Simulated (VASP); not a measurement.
Input of a VASP 6.6.1 run:

The input POSCAR:

```
WSO
1.0
    3.0219892046      0.0000000000      0.0000000000
   -1.5109946023      2.6171194212      0.0000000000
    0.0000000000      0.0000000000     30.2124244000
W O S
1 1 1
Direct
    0.3333333333      0.6666666667      0.3030679408
    0.6666666667      0.3333333333      0.3409572312
    0.6666666667      0.3333333333      0.2496469029
```

Contents of INCAR.step1:

```
SYSTEM = WSO
ALGO = Normal ; DIPOL = 0.5 0.5 0.298
EDIFF = 1E-4 ; ENCUT = 520
GGA = PE ; IDIPOL = 3
ISMEAR = 0 ; LASPH = .True.
LCHARG = .False. ; LDIPOL = .True.
LREAL = .False. ; LWAVE = .True.
NBANDS = 20 ; NELM = 100
PREC = Accurate ; SIGMA = 0.01
```

Contents of INCAR.step2:

```
SYSTEM = WSO
ALGO = Normal ; DIPOL = 0.5 0.5 0.298
EDIFF = 1E-6 ; ENCUT = 520
IDIPOL = 3 ; ISIF = 2
ISMEAR = 0 ; ISTART = 1
LASPH = .True. ; LCHARG = .False.
LDIPOL = .True. ; LMIXTAU = .True.
LREAL = .False. ; LWAVE = .False.
METAGGA = R2SCAN ; NBANDS = 20
NELM = 100 ; PREC = Accurate
SIGMA = 0.01
```

The input KPOINTS:

```
k-points
0
Gamma
  12 12 1
  0 0 0
```

Potentials or basis: VASP PAW PBE potentials, release 64 (W_sv, O, S).

Command:

```bash
$ cat potpaw_PBE.64/W_sv/POTCAR potpaw_PBE.64/O/POTCAR potpaw_PBE.64/S/POTCAR > POTCAR
$ cp INCAR.step1 INCAR
$ mpirun -np 1 vasp_std > vasp.out
$ cp INCAR.step2 INCAR
$ mpirun -np 1 vasp_std > vasp.out
```

(1) What does it give for the band gap on the k mesh?

(2) Estimate the largest force.

## Answers

(1) 1.43 eV (least direct gap 2.43 eV).

(2) 0.192 eV/Å.

Caveat: the cell differs from its parent crystal (strain +1.0%); the PAW data sets were made with another functional, which shifts forces and pressure a little; spin-orbit coupling is left out, which moves the levels of the heavy elements.

Run time: the r2SCAN single point behind this (3 atoms in its input) needed 10 min (wall time) on one MPI rank of Intel Xeon Platinum 8259CL (Skylake/Cascade Lake). The host was shared with other jobs.
